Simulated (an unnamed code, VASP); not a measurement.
**One calculation of Si2C, two programs**

INCAR

```
SYSTEM = Si2C
PREC     = Accurate       ! precision mode
ENCUT    = 1300           ! plane-wave cutoff, eV
EDIFF    = 1E-7           ! SCF threshold, eV
ISMEAR   = 0              ! smearing method
SIGMA    = 0.1            ! smearing width, eV
LREAL    = .FALSE.        ! projectors in reciprocal space
LASPH    = .TRUE.         ! aspherical terms in the spheres
NELM     = 120            ! most SCF steps
ALGO     = Normal         ! electronic algorithm
ISIF     = 3              ! what is computed and relaxed
LWAVE    = .FALSE.        ! write WAVECAR
LCHARG   = .FALSE.        ! write CHGCAR
GGA      = PE             ! functional
IBRION   = 2              ! ionic algorithm
NSW      = 90             ! ionic steps
EDIFFG   = -0.04          ! ionic threshold
GGA_COMPAT= .FALSE.      
NELMIN   = 4
```

File KPOINTS:

```
regular mesh
0
G
  6 6 2
  0 0 0
```

POSCAR

```
Si2C
1.0
    2.8155951400      0.0000000000      0.0000000000
   -1.4077975700      2.4383769200      0.0000000000
    0.0000000000      0.0000000000     12.5864962000
Si C
4 2
Direct
    0.3333333300      0.6666666700      0.6666666700
    0.3333333300      0.6666666700      0.3333333300
    0.6666666700      0.3333333300      0.6666666700
    0.6666666700      0.3333333300      0.3333333300
    0.3333333300      0.6666666700      0.0000000000
    0.6666666700      0.3333333300      0.0000000000
```

Input for the unnamed code:

```yaml
crystal:
  lattice:
    - [2.81559514, 0.0, 0.0]
    - [-1.40779757, 2.43837692, 0.0]
    - [0.0, 0.0, 12.5864962]
  atoms:
    - { symbol: Si, position: [0.33333333, 0.66666667, 0.66666667] }
    - { symbol: Si, position: [0.33333333, 0.66666667, 0.33333333] }
    - { symbol: Si, position: [0.66666667, 0.33333333, 0.66666667] }
    - { symbol: Si, position: [0.66666667, 0.33333333, 0.33333333] }
    - { symbol: C, position: [0.33333333, 0.66666667, 0.0] }
    - { symbol: C, position: [0.66666667, 0.33333333, 0.0] }
basis:
  ecutwfc: 420
kpoints:
  mp_grid: { grid: [6, 6, 2] }
hamiltonian:
  xc: pbe
scf:
  occupations: { method: gaussian, width: 0.1 }
  lower_state_search: "off"
output:
  forces: true
  stress: true
  eigenvalues: true
relax:
  adjacent_minimum: "off"
  f_tol: 0.04
  max_steps: 70
  cell: { stress_tol: 0.4 }
```

Alike in both runs: task relaxation of cell and atoms; functional PBE; k mesh 6 × 6 × 2; occupations gaussian, width 0.1 eV; no spin polarisation.

|  | VASP | unnamed code |
| --- | --- | --- |
| version | VASP 6.6.1 | unnamed code |
| potentials or method | VASP PAW PBE potentials, release 64 (Si, C_h) | scalar-relativistic, plane waves, PAW |
| plane-wave cutoff (eV) | 1300 | 420 |
| valence electrons in the cell | 24 | 24 |

```tsv
	VASP	unnamed code	unnamed code less VASP
gap on the k mesh at the Fermi level, each at its own relaxed structure (eV)	none	none	-
relaxed volume (Å³/atom)	17.21	17.28	+0.071
relaxed length of the cell vector where the two differ most in proportion (Å)	4.020	4.030	+0.0100
```

A gap of «none» marks a metal or a gap that the smearing closes.

The k mesh is coarse, so the values compare programs but aren't converged. Noted on VASP's run: the volume moved by over 15 %.

Cost of the runs:

- unnamed code: 57 s of wall time on 1 thread of an Arm Neoverse V1, started by `dft run input.yaml --threads 1 --pin off --max-ram 2560MiB --backend cpu --events-out ev --progress --plain --runs-dir out`.

Each time is that of a single run on a host shared with other jobs, which can slow it. The unnamed code's time covers its whole relaxation, of 28 steps. The unnamed code was a development build. These times show the scale of the cost.
